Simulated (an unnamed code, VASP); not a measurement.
# One calculation of SnSe, two programs

```
CELL_PARAMETERS angstrom
0.00000 3.36398 3.36398
3.46490 0.00000 3.36398
3.46490 3.36398 0.00000
ATOMIC_POSITIONS crystal
Sn 0.00000 0.00000 0.00000
Se 0.25000 0.25000 0.25000
```

Change from the starting cell: uniaxial_x strain +3.0%.

Alike in both runs: task single point; functional HSE06; k mesh 4 × 4 × 4; occupations fermi-dirac, width 0.02 eV; no spin polarisation.

```csv
,VASP,unnamed code
version,VASP 6.6.1,unnamed code
potentials or method,"VASP PAW PBE potentials, release 64 (Sn_d, Se)","plane waves, PAW"
plane-wave cutoff (eV),400,420
valence electrons in the cell,20,30
```

VASP gave:

- pressure (GPa): -0.9
- traceless stress, the component that is largest in VASP (GPa): -0.07

Question: What did the unnamed code give for the same quantities?

Answer: Pressure (GPa): -0.8; traceless stress, the component that is largest in VASP (GPa): -0.07.

VASP's potentials hold 20 valence electrons a cell and the unnamed code's 30, so a difference there can come from the potentials and not from the codes. The unnamed code's warnings: stress exchange threshold loose, stress scf threshold loose.
